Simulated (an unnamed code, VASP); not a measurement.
## Na2S in VASP and in the unnamed code

```
Na S
1.0
     0.00000    3.27350    3.27350
     3.27350    0.00000    3.27350
     3.27350    3.27350    0.00000
Na S
2 1
Direct
  0.25000 0.25000 0.25000
  0.75000 0.75000 0.75000
  0.00000 0.00000 0.00000
```

Alike in both runs: task relaxation of cell and atoms; functional PBE; k mesh 8 × 8 × 8; occupations fermi-dirac, width 0.02 eV; no spin polarisation.

```csv
,VASP,unnamed code
version,VASP 6.6.1,unnamed code
potentials or method,"VASP PAW PBE potentials, release 64 (Na_pv, S)",PAW plane waves
plane-wave cutoff (eV),500,420
valence electrons in the cell,20,24
```

|  | VASP | unnamed code | unnamed code less VASP |
| --- | --- | --- | --- |
| gap on the k mesh at the Fermi level, each at its own relaxed structure (eV) | 2.45 | 2.45 | +0.001 |
| relaxed volume (Å³/atom) | 23.60 | 23.61 | +0.008 |
| relaxed length of the cell vector where the two differ most in proportion (Å) | 4.644 | 4.644 | +0.0005 |

VASP's potentials hold 20 valence electrons a cell and the unnamed code's 24, so a difference there can come from the potentials and not from the codes.

Cost of the runs:

- unnamed code: 5 s of wall time on 2 threads of an Arm Neoverse V1, started by `dft run input.yaml --threads 2 --pin off --max-ram 5632MiB --backend cpu --events-out ev --progress --plain --runs-dir out`.

Each run was timed once on a host shared with other jobs, which can slow it. The unnamed code's time covers its whole relaxation, of 4 steps. The unnamed code was a development build. These times show the scale of the cost.
